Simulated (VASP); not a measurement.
**Sn: single point with PBE+D3(BJ)**

System: Sn, a slab with vacuum.

```
Sn
1.0
     9.29642    0.00000    0.00000
     0.00000    6.57356    0.00000
     0.00000    0.00000   22.64821
Sn
12
Direct
  0.25000 0.00000 0.35323
  0.75000 0.00000 0.35323
  0.50000 0.25000 0.35323
  0.00000 0.25000 0.35323
  0.55527 0.64713 0.41606
  0.93701 0.63566 0.42089
  0.75155 0.51212 0.52301
  0.24322 0.75729 0.46665
  0.91986 0.09197 0.47418
  0.49308 0.79473 0.54912
  0.26024 0.26019 0.46440
  0.59820 0.14398 0.47680
```

```
Program             : VASP 6.6.1
Task                : single point
Functional          : PBE
Dispersion          : D3(BJ)
Potentials or basis : VASP PAW PBE potentials, release 64 (Sn_d)
Cutoff              : 520 eV
k mesh              : 2 × 3 × 1
Occupations         : gaussian, width 0.1 eV
Spin                : no spin polarisation
```

```
Largest force              : 0.936 eV/Å
Band gap on the k mesh     : zero (bands 84 and 85 overlap by 0.35 eV)
Dispersion energy per atom : -0.214 eV
```

Forces in eV/Å, atoms in the order of the input:
```
Sn   0.200 -0.825 -0.109
Sn   0.060 -0.832  0.425
Sn  -0.333  0.804 -0.214
Sn   0.045  0.860 -0.118
Sn   0.004 -0.009  0.004
Sn   0.010  0.013 -0.017
Sn  -0.003 -0.009  0.087
Sn  -0.013  0.000  0.006
Sn   0.002 -0.010 -0.011
Sn   0.003  0.003 -0.064
Sn   0.015  0.000 -0.011
Sn   0.009  0.006  0.023
```

Levels at points of the mesh, in eV from the Fermi level:
| k point | band 81 | band 82 | band 83 | band 84 | band 85 | band 86 | band 87 | band 88 |
| --- | --- | --- | --- | --- | --- | --- | --- | --- |
| (0.00, 0.00, 0.00) | -1.06 | -0.92 | -0.59 | -0.37 | 0.27 | 0.51 | 0.85 | 1.19 |
| (0.50, 0.00, 0.00) | -1.36 | -1.07 | -0.95 | -0.38 | 0.36 | 0.89 | 1.01 | 1.27 |

Run time: 47 min on 1 thread of Intel Xeon 8259CL (shared host), peak memory 1.2 GiB.

Caveat: spin-orbit coupling is left out, which moves the levels of the heavy elements.
